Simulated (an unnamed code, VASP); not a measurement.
# One calculation of HfO2, two programs

```xyz
3
Lattice="3.2429 0.0000 0.0000 -1.6215 2.8084 0.0000 0.0000 0.0000 32.0000" Properties=species:S:1:pos:R:3 pbc="T T T"
Hf    0.0000    0.0000   16.0000
O     0.0000    1.8723   16.9735
O     1.6215    0.9361   15.0265
```

Alike in both runs: functional PBE; dispersion D3(BJ); k mesh 9 × 9 × 1; occupations gaussian, width 0.1 eV; no spin polarisation.

The unnamed code relaxed the structure, and its values are those at the end. VASP's run is a single point on that final structure, the one shown.

|  | VASP | unnamed code |
| --- | --- | --- |
| version | VASP 6.6.1 | unnamed code |
| potentials or method | VASP PAW PBE potentials, release 64 (Hf_pv, O), cutoff 520 eV | scalar-relativistic, plane waves, PAW |
| valence electrons in the cell | 22 | 38 |

|  | VASP | unnamed code | unnamed code less VASP |
| --- | --- | --- | --- |
| gap on the k mesh at the Fermi level (eV) | 4.88 | 4.87 | -0.005 |
| least direct gap on the mesh (eV) | 5.08 | 5.08 | -0.002 |
| rms of the force components (eV/Å) | 0.098 | 0.000 | -0.0979 |

VASP's potentials hold 22 valence electrons a cell and the unnamed code's 38, so a difference there can come from the potentials and not from the codes.

Spin-orbit coupling is off throughout.

How long it took:

- unnamed code: 20 s of wall time on 1 thread of an AMD EPYC 9R45 (Zen 5), started by `dft run input.yaml --threads 1 --pin off --max-ram 3072MiB --backend cpu --events-out ev --progress --plain --runs-dir out`.

Each time is that of a single run on a shared host, so it is rough. The unnamed code's time covers its whole relaxation, of 8 steps. The unnamed code was a development build. These times show the scale of the cost.
